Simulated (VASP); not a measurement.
# V2O (Pnnm) in VASP: further runs

Runs on V2O. Level: PBE. Tasks: single point, relaxation of cell and atoms.

Everything below comes from runs of VASP 6.6.1. Logs are shortened: lines on timing, memory, paths and dates and some standing lists are left out, and cuts for length are marked.

## 1. The cell of the first run

It takes space group Pnnm (No. 58, orthorhombic). Conventional cell: a = 4.763 Å, b = 5.109 Å, c = 2.609 Å, α = 90.00°, β = 90.00°, γ = 90.00°. Within 2.9 Å of V (site symmetry m) lie 3 O at 1.98 to 2.06 Å and 11 V at 2.61 to 2.88 Å. Within 2.7 Å of O (site symmetry 2/m) lie 6 V at 1.98 to 2.06 Å and 2 O at 2.61 Å.

## 2. Single point, PBE

INCAR reads:

```
SYSTEM = V2O
  ALGO = Normal
  EDIFF = 1E-6
  ENCUT = 520
  GGA = PE
  ISIF = 2
  ISMEAR = 0
  LASPH = .True.
  LCHARG = .False.
  LREAL = .False.
  LWAVE = .False.
  NBANDS = 41
  NELM = 80
  PREC = Accurate
  SIGMA = 0.1
```

KPOINTS reads:

```
k-points
0
Gamma
  4 4 6
  0 0 0
```

POSCAR reads:

```
V2O
1.0
    4.7628078286      0.0000000000      0.0000000000
    0.0000000000      5.1085638132      0.0000000000
    0.0000000000      0.0000000000      2.6088892044
V O
4 2
Direct
    0.2226753845      0.3264472393      0.0000000000
    0.7773246155      0.6735527607      0.0000000000
    0.7226753845      0.1735527607      0.5000000000
    0.2773246155      0.8264472393      0.5000000000
    0.0000000000      0.0000000000      0.0000000000
    0.5000000000      0.5000000000      0.5000000000
```

Potentials or basis: VASP PAW PBE potentials, release 64 (V_sv, O).

Command:

```console
$ cat potpaw_PBE.64/V_sv/POTCAR potpaw_PBE.64/O/POTCAR > POTCAR
$ mpirun -np 1 vasp_std > vasp.out
```

OUTCAR:

```text
SYSTEM = V2O
   EDIFF = 1E-6
   ENCUT = 520
   GGA = PE
   ISIF = 2
   ISMEAR = 0
   LASPH = .True.
   LREAL = .False.
   NELM = 80
   PREC = Accurate

 ion  position               nearest neighbor table
   1  0.223  0.326  0.000-   5 1.98   6 2.06   6 2.06   2 2.76   3 2.83   3 2.83   3 2.83   3 2.83
                             4 2.88   4 2.88   4 2.88   4 2.88
   2  0.777  0.674  0.000-   5 1.98   6 2.06   6 2.06   1 2.76   4 2.83   4 2.83   4 2.83   4 2.83
                             3 2.88   3 2.88   3 2.88   3 2.88
   3  0.723  0.174  0.500-   6 1.98   5 2.06   5 2.06   4 2.76   1 2.83   1 2.83   1 2.83   1 2.83
                             2 2.88   2 2.88   2 2.88   2 2.88
   4  0.277  0.826  0.500-   6 1.98   5 2.06   5 2.06   3 2.76   2 2.83   2 2.83   2 2.83   2 2.83
                             1 2.88   1 2.88   1 2.88   1 2.88
   5  0.000  0.000  0.000-   1 1.98   2 1.98   3 2.06   4 2.06   3 2.06   4 2.06
   6  0.500  0.500  0.500-   3 1.98   4 1.98   1 2.06   2 2.06   1 2.06   2 2.06

  LATTYP: Found a simple orthorhombic cell.
 ALAT       =     2.6088892044
 B/A-ratio  =     1.8256075500
 C/A-ratio  =     1.9581375110

  Lattice vectors:

 A1 = (   0.0000000000,   0.0000000000,   2.6088892044)
 A2 = (   4.7628078286,   0.0000000000,   0.0000000000)
 A3 = (   0.0000000000,   5.1085638132,   0.0000000000)

Analysis of symmetry for initial positions (statically):
=====================================================================
 Subroutine PRICEL returns:
 Original cell was already a primitive cell.

 Routine SETGRP: Setting up the symmetry group for a
 simple orthorhombic supercell.

 Subroutine GETGRP returns: Found  8 space group operations
 (whereof  4 operations were pure point group operations)
 out of a pool of  8 trial point group operations.

The static configuration has the point symmetry C_2h.
 The point group associated with its full space group is D_2h.

Analysis of symmetry for dynamics (positions and initial velocities):
=====================================================================
 Subroutine PRICEL returns:
 Original cell was already a primitive cell.

 Routine SETGRP: Setting up the symmetry group for a
 simple orthorhombic supercell.

 Subroutine GETGRP returns: Found  8 space group operations
 (whereof  4 operations were pure point group operations)
 out of a pool of  8 trial point group operations.

The dynamic configuration has the point symmetry C_2h.
 The point group associated with its full space group is D_2h.

 Subroutine INISYM returns: Found  8 space group operations
 (whereof  4 operations are pure point group operations),
 and found     1 'primitive' translations

----------------------------------------------------------------------------------------

[... 105 lines left out ...]
   NFREE  =      0    steps in history (QN), initial steepest desc. (CG)
   ISIF   =      2    stress and relaxation
   ISYM   =      2    0-nonsym 1-usesym 2-fastsym
   POTIM  = 0.5000    time-step for ionic-motion
   TEBEG  =    0.0;   TEEND  =   0.0 temperature during run
   PSTRESS=    0.0 pullay stress
   NELECT =      64.0000    total number of electrons
   NUPDOWN=      -1.0000    fix difference up-down
   EMIN   =  10.00;   EMAX   =-10.00  energy-range for DOS
   EFERMI =   0.00;   METHOD = LEGACY
   ISMEAR =     0;   SIGMA  =   0.10  broadening in eV -4-tet -1-fermi 0-gaus
   EFERMI_NEDOS =   21; number of points for ismear=-14 and -15
   IALGO  =     38    algorithm
   IMIX   =      4    mixing-type and parameters
     AMIX     =   0.40;   BMIX     =  1.00
     AMIX_MAG =   1.60;   BMIX_MAG =  1.00
  volume/ion in A,a.u.               =      10.58        71.39
  Fermi-wavevector in a.u.,A,eV,Ry     =   1.641581  3.102138 36.664819  2.694788
  Thomas-Fermi vector in A             =   2.732027
   LORBIT       =      0    0 simple, 1 ext, 2 COOP (PROOUT), +10 PAW based schemes
   GGA     = PE    functional components
   LHFCALC =     F    Hartree Fock is set to
   AEXX    =    0.0000 exact exchange contribution
   IVDW    =     0    specifies the selected vdW correction
   LEPSILON=     F    determine dielectric tensor
   LRPA    =     F    only Hartree local field effects (RPA)
 non-spin polarized calculation
 Gauss-broadening in eV      SIGMA  =   0.10
  energy-cutoff  :      520.00
  volume of cell :       63.48
 maximum number of plane-waves:      1730
 NGX is ok and might be reduce to    36
   NGX = 17   NGY = 19   NGZ =  9

 number of electron      64.0000020 magnetization

 Free energy of the ion-electron system (eV)
  ---------------------------------------------------
  ext. energy  EPLUGINS =         0.00000000
  ---------------------------------------------------
  free energy    TOTEN  =       -53.40773201 eV

  energy without entropy =      -53.38705756  energy(sigma->0) =      -53.39739478

 E-fermi :  10.9609     XC(G=0): -13.1195

 val. band max:       10.9243199546   @ k =   0.2500   0.5000   0.3333
 cond. band min:      10.9753743266   @ k =   0.0000   0.0000   0.0000
 fundamental gap:      0.0510543720
 Fermi energy:        10.9608779114

 k-point     1 :       0.0000    0.0000    0.0000
  band No.  band energies     occupation
      1     -53.9000      2.00000
      2     -53.8198      2.00000
      3     -53.8066      2.00000
      4     -53.7773      2.00000
      5     -28.3209      2.00000
      6     -28.0290      2.00000
[... 1045 lines left out ...]
     40      12.6615      0.00000
     41      12.7919      0.00000

 [... further k-points ...]
[... 5 lines left out ...]
  --------------------------------------------------------------------------------------
  -------------------------------------------------------------------------------------
  Total        0.3884943      0.3425643      0.2680580      0.0000000      0.0000000      0.0000000
  in kB        9.8056802      8.6463973      6.7658416      0.0000000      0.0000000      0.0000000
  external PRESSURE =       8.4059730 kB  Pullay stress =       0.0000000 kB

 VOLUME and BASIS-vectors are now :
 -----------------------------------------------------------------------------
  energy-cutoff  :      520.00
  volume of cell :       63.48
      direct lattice vectors                 reciprocal lattice vectors
     4.762807829  0.000000000  0.000000000     0.209960182  0.000000000  0.000000000
     0.000000000  5.108563813  0.000000000     0.000000000  0.195749733  0.000000000
     0.000000000  0.000000000  2.608889204     0.000000000  0.000000000  0.383304894

 POSITION                                       TOTAL-FORCE (eV/Angst)
 -----------------------------------------------------------------------------------
      1.06056      1.66768      0.00000        -0.008226      0.016376      0.000000
      3.70225      3.44089      0.00000         0.008226     -0.016376      0.000000
      3.44196      0.88661      1.30444        -0.008226     -0.016376      0.000000
      1.32084      4.22196      1.30444         0.008226      0.016376      0.000000
      0.00000      0.00000      0.00000         0.000000      0.000000      0.000000
      2.38140      2.55428      1.30444         0.000000      0.000000      0.000000
 -----------------------------------------------------------------------------------
    total drift:                                0.000000      0.000000     -0.000000

  FREE ENERGIE OF THE ION-ELECTRON SYSTEM (eV)
  ---------------------------------------------------
  free  energy   TOTEN  =       -53.4077320076 eV

  energy  without entropy=      -53.3870575618  energy(sigma->0) =      -53.39739478
```

OSZICAR:

```text
N       E                     dE             d eps       ncg     rms          rms(c)
DAV:   1     0.967242762115E+03    0.96724E+03   -0.37254E+04  2952   0.183E+03
DAV:   2     0.230245777138E+02   -0.94422E+03   -0.91489E+03  2953   0.599E+02
DAV:   3    -0.600336555884E+02   -0.83058E+02   -0.80680E+02  3796   0.173E+02
DAV:   4    -0.622921278642E+02   -0.22585E+01   -0.22055E+01  3670   0.269E+01
DAV:   5    -0.623314031071E+02   -0.39275E-01   -0.39221E-01  3455   0.370E+00    0.437E+01
DAV:   6    -0.540388769688E+02    0.82925E+01   -0.68447E+01  3923   0.552E+01    0.965E+00
DAV:   7    -0.534421088076E+02    0.59677E+00   -0.49182E+00  3903   0.163E+01    0.762E+00
DAV:   8    -0.534264586718E+02    0.15650E-01   -0.55095E-01  3320   0.366E+00    0.126E+00
DAV:   9    -0.534158960486E+02    0.10563E-01   -0.28093E-01  3900   0.224E+00    0.927E-01
DAV:  10    -0.534076143870E+02    0.82817E-02   -0.44748E-02  3657   0.110E+00    0.126E-01
DAV:  11    -0.534077865955E+02   -0.17221E-03   -0.37596E-03  3678   0.281E-01    0.619E-02
DAV:  12    -0.534077341408E+02    0.52455E-04   -0.22381E-04  3508   0.892E-02    0.128E-02
DAV:  13    -0.534077334071E+02    0.73372E-06   -0.13886E-05  3037   0.236E-02    0.929E-03
DAV:  14    -0.534077319850E+02    0.14221E-05   -0.48475E-06  2520   0.110E-02    0.196E-03
DAV:  15    -0.534077320076E+02   -0.22612E-07   -0.83249E-07  2006   0.474E-03
   1 F= -.53407732E+02 E0= -.53397395E+02  d E =-.206744E-01
```

stdout:

```text
POSCAR found type information on POSCAR V O
 POSCAR found :  2 types and       6 ions
 scaLAPACK will be used
 LDA part: xc-table for (Slater+PW92), standard interpolation
 POSCAR, INCAR and KPOINTS ok, starting setup
 FFT: planning ... GRIDC
 FFT: planning ... GRID_SOFT
 FFT: planning ... GRID
 WAVECAR not read
 entering main loop
```

Wall time 31 s (1 thread of Intel Xeon 6975P-C (Granite Rapids), shared host); peak memory 0.21 GiB.

Results:

* Free energy: -53.4077 eV
* Pressure: 0.8 GPa
* Largest force: 0.018 eV/Å
* Band gap on the k mesh: zero (bands 32 and 33 overlap by 0.73 eV)

Forces on the atoms (eV/Å):
```
V   -0.008  0.016  0.000
V    0.008 -0.016  0.000
V   -0.008 -0.016  0.000
V    0.008  0.016  0.000
O    0.000  0.000  0.000
O    0.000  0.000  0.000
```

Stress tensor (GPa, compression positive):
```
0.98 0.00 0.00
0.00 0.86 0.00
0.00 0.00 0.68
```

Caveat: the k points lie up to 0.40 Å⁻¹ apart, too coarse for converged energies and pressures of a metal; the run has no spin polarisation. With open d or f shells a metallic result of PBE can be an artefact of self-interaction; +U or a hybrid may open a gap.

## 3. Relaxation of cell and atoms, PBE

This run uses another cell than the first one, of 10.15 Å³/atom.

INCAR reads:

```
  PREC = Accurate
  ENCUT = 600
  EDIFF = 1E-6
  ISMEAR = 0
  SIGMA = 0.1
  LREAL = False
  LASPH = True
  NELM = 80
  ALGO = Normal
  ISIF = 3
  LWAVE = False
  LCHARG = False
  GGA = PE
  IBRION = 2
  NSW = 90
  EDIFFG = -0.04
```

KPOINTS reads:

```
regular mesh
0
Gamma
  4 4 6
```

POSCAR reads:

```
V2O
1.0
    4.0304899127      0.0000000000      0.0000000000
    0.0000000000      4.9191818343      0.0000000000
    0.0000000000      0.0000000000      3.0708840032
V O
4 2
Direct
    0.2004000000      0.3787000000      0.0000000000
    0.7996000000      0.6213000000      0.0000000000
    0.7004000000      0.1213000000      0.5000000000
    0.2996000000      0.8787000000      0.5000000000
    0.0000000000      0.0000000000      0.0000000000
    0.5000000000      0.5000000000      0.5000000000
```

Potentials or basis: VASP PAW PBE potentials, release 64 (V_sv, O).

Command:

```console
$ cat potpaw_PBE.64/V_sv/POTCAR potpaw_PBE.64/O/POTCAR > POTCAR
$ mpirun -np 1 vasp_std > vasp.out
```

OUTCAR:

```text
PREC = Accurate
   ENCUT = 600
   EDIFF = 1E-6
   ISMEAR = 0
   LREAL = False
   LASPH = True
   NELM = 80
   ISIF = 3
   GGA = PE
   IBRION = 2
   NSW = 90
   EDIFFG = -0.04

 ion  position               nearest neighbor table
   1  0.200  0.379  0.000-   2 2.01   5 2.03   6 2.04   6 2.04   2 2.69   3 2.83   3 2.83   3 2.83
                             3 2.83
   2  0.800  0.621  0.000-   1 2.01   5 2.03   6 2.04   6 2.04   1 2.69   4 2.83   4 2.83   4 2.83
                             4 2.83
   3  0.700  0.121  0.500-   4 2.01   6 2.03   5 2.04   5 2.04   4 2.69   1 2.83   1 2.83   1 2.83
                             1 2.83
   4  0.300  0.879  0.500-   3 2.01   6 2.03   5 2.04   5 2.04   3 2.69   2 2.83   2 2.83   2 2.83
                             2 2.83
   5  0.000  0.000  0.000-   1 2.03   2 2.03   3 2.04   4 2.04   3 2.04   4 2.04
   6  0.500  0.500  0.500-   3 2.03   4 2.03   1 2.04   2 2.04   1 2.04   2 2.04

  LATTYP: Found a simple orthorhombic cell.
[... 1307 lines left out ...]

--------------------------------------- Ionic step       12  -------------------------------------------

 number of electron      63.9999979 magnetization

------------------------ aborting loop because EDIFF is reached ----------------------------------------
[... 75 lines left out ...]
--------------------------------------- Ionic step       14  -------------------------------------------

 number of electron      63.9999985 magnetization

 Free energy of the ion-electron system (eV)
  ---------------------------------------------------
  ext. energy  EPLUGINS =         0.00000000
  ---------------------------------------------------
  free energy    TOTEN  =       -53.40354405 eV

  energy without entropy =      -53.38333613  energy(sigma->0) =      -53.39344009

 E-fermi :  10.9177     XC(G=0): -13.1015

 val. band max:       10.8739515199   @ k =   0.2500   0.5000   0.3333
 cond. band min:      10.9481341952   @ k =   0.0000   0.0000   0.0000
 fundamental gap:      0.0741826753
 Fermi energy:        10.9176820425

 k-point     1 :       0.0000    0.0000    0.0000
  band No.  band energies     occupation
      1     -53.9432      2.00000
      2     -53.8648      2.00000
      3     -53.8507      2.00000
      4     -53.8211      2.00000
      5     -28.3626      2.00000
      6     -28.0701      2.00000
[... 1008 lines left out ...]
  FREE ENERGIE OF THE ION-ELECTRON SYSTEM (eV)
  ---------------------------------------------------
  free  energy   TOTEN  =       -53.4035440503 eV

  energy  without entropy=      -53.3833361317  energy(sigma->0) =      -53.39344009

 reached required accuracy - stopping structural energy minimisation
```

Wall time 5.6 min (1 thread of Intel Xeon 6975P-C (Granite Rapids), shared host); peak memory 0.25 GiB.

What came out:

```
Free energy                           : -53.4035 eV
Relaxed volume                        : 10.61 Å³/atom
Relaxed cell                          : a = 4.762 Å, b = 5.115 Å, c = 2.614 Å, α = 90.00°, β = 90.00°, γ = 90.00°
Space group after relaxing (to 0.1 Å) : Pnnm (No. 58)
Energy gained by relaxing             : 401.5 meV/atom
Ionic steps                           : 14
Pressure after relaxing               : 0.0 GPa
Largest force after relaxing          : 0.035 eV/Å
Band gap on the k mesh                : zero (bands 32 and 33 overlap by 0.73 eV)
```

Forces on the atoms (eV/Å):
```
V   -0.022  0.027  0.000
V    0.022 -0.027  0.000
V   -0.022 -0.027  0.000
V    0.022  0.027  0.000
O    0.000  0.000  0.000
O    0.000  0.000  0.000
```

Step by step:
```
step  energy change (eV)  largest force (eV/Å)  pressure (GPa)  volume (Å³)
   1              0.0000                2.7040           18.01        60.89
   2             -1.2677                0.6175          -18.83        71.20
   3             -1.3569                0.7784          -13.31        68.86
   4             -1.9442                1.0900            2.90        63.31
   5             -1.9492                1.2094            5.48        62.69
   6             -2.2666                0.5621            3.02        63.01
   7             -2.3016                0.2626            2.79        63.10
   8             -2.3704                0.1038           -4.33        64.93
   9             -2.3704                0.1071           -4.18        64.89
  10             -2.4002                0.0551            0.54        63.49
  11             -2.4059                0.0583           -0.81        63.87
  12             -2.4079                0.0529            0.66        63.49
  13             -2.4082                0.0506            0.24        63.59
  14             -2.4088                0.0352            0.00        63.67
```

Final structure:
```
V O
1.0
     4.76247    0.00000    0.00000
     0.00000    5.11495    0.00000
     0.00000    0.00000    2.61377
V O
4 2
Direct
  0.22352 0.32578 0.00000
  0.77648 0.67422 0.00000
  0.72352 0.17422 0.50000
  0.27648 0.82578 0.50000
  0.00000 0.00000 0.00000
  0.50000 0.50000 0.50000
```

Caveat: the k points lie up to 0.40 Å⁻¹ apart in the final cell, too coarse for converged energies and pressures of a metal; a cell axis changed by over 15 % at a fixed basis, so the end point is rough; the run has no spin polarisation. With open d or f shells a metallic result of PBE can be an artefact of self-interaction; +U or a hybrid may open a gap.

## 4. Single point, PBE

INCAR reads:

```
PREC = Accurate
ENCUT = 520
EDIFF = 1E-6
ISMEAR = 0
SIGMA = 0.1
LREAL = F
LASPH = T
NELM = 60
ALGO = Normal
ISIF = 2
LWAVE = F
LCHARG = F
GGA = PE
NBANDS = 41
```

KPOINTS reads:

```
Automatic mesh
0
Gamma
  8 8 14
```

POSCAR reads:

```
V2O
1.0
    4.7563197797      0.0000000000      0.0000000000
    0.0000000000      5.0964551767      0.0000000000
    0.0000000000      0.0000000000      2.6231157461
V O
4 2
Direct
    0.2250865550      0.3250118464      0.0000000000
    0.7749134450      0.6749881536      0.0000000000
    0.7250865550      0.1749881536      0.5000000000
    0.2749134450      0.8250118464      0.5000000000
    0.0000000000      0.0000000000      0.0000000000
    0.5000000000      0.5000000000      0.5000000000
```

Command:

```console
$ cat potpaw_PBE.64/V_sv/POTCAR potpaw_PBE.64/O/POTCAR > POTCAR
$ mpirun -np 1 vasp_std > vasp.out
```

Wall time 2.6 min (1 thread of Intel Xeon 6975P-C (Granite Rapids), shared host); peak memory 0.46 GiB.

Results (log left out):

- Free energy: -53.3733 eV
- Pressure: 0.9 GPa
- Largest force: 0.021 eV/Å
- Band gap on the k mesh: zero (bands 32 and 33 overlap by 0.72 eV)

Forces in eV/Å, atoms in the order of the input:
```
V   -0.012  0.018  0.000
V    0.012 -0.018  0.000
V   -0.012 -0.018  0.000
V    0.012  0.018  0.000
O    0.000  0.000  0.000
O    0.000  0.000  0.000
```

Stress tensor (GPa, compression positive):
```
0.87 0.00 0.00
0.00 0.98 0.00
0.00 0.00 0.72
```

Levels at points of the mesh, in eV from the Fermi level:
| k point | band 29 | band 30 | band 31 | band 32 | band 33 | band 34 | band 35 | band 36 |
| --- | --- | --- | --- | --- | --- | --- | --- | --- |
| (0.00, 0.00, 0.00) | -1.21 | -1.16 | -1.09 | -1.00 | -0.06 | 0.05 | 0.13 | 0.21 |
| (0.50, 0.00, 0.00) | -1.58 | -1.58 | -1.14 | -1.14 | 0.44 | 0.44 | 0.88 | 0.88 |
| (0.00, 0.50, 0.00) | -1.55 | -1.55 | -0.82 | -0.82 | 0.43 | 0.43 | 0.54 | 0.54 |
| (0.50, 0.50, 0.00) | -1.74 | -1.74 | -1.46 | -1.46 | 0.61 | 0.61 | 1.10 | 1.10 |
| (0.00, 0.00, 0.50) | -1.50 | -1.50 | 0.22 | 0.22 | 0.63 | 0.63 | 0.81 | 0.81 |
| (0.50, 0.00, 0.50) | -1.94 | -1.94 | -0.69 | -0.69 | -0.17 | -0.17 | 1.50 | 1.50 |
| (0.00, 0.50, 0.50) | -1.75 | -1.75 | 0.30 | 0.30 | 1.13 | 1.13 | 1.31 | 1.31 |
| (0.50, 0.50, 0.50) | -1.23 | -1.23 | -0.49 | -0.49 | 1.08 | 1.08 | 1.23 | 1.23 |

Caveat: the run has no spin polarisation.

[end of part 1 of 2]
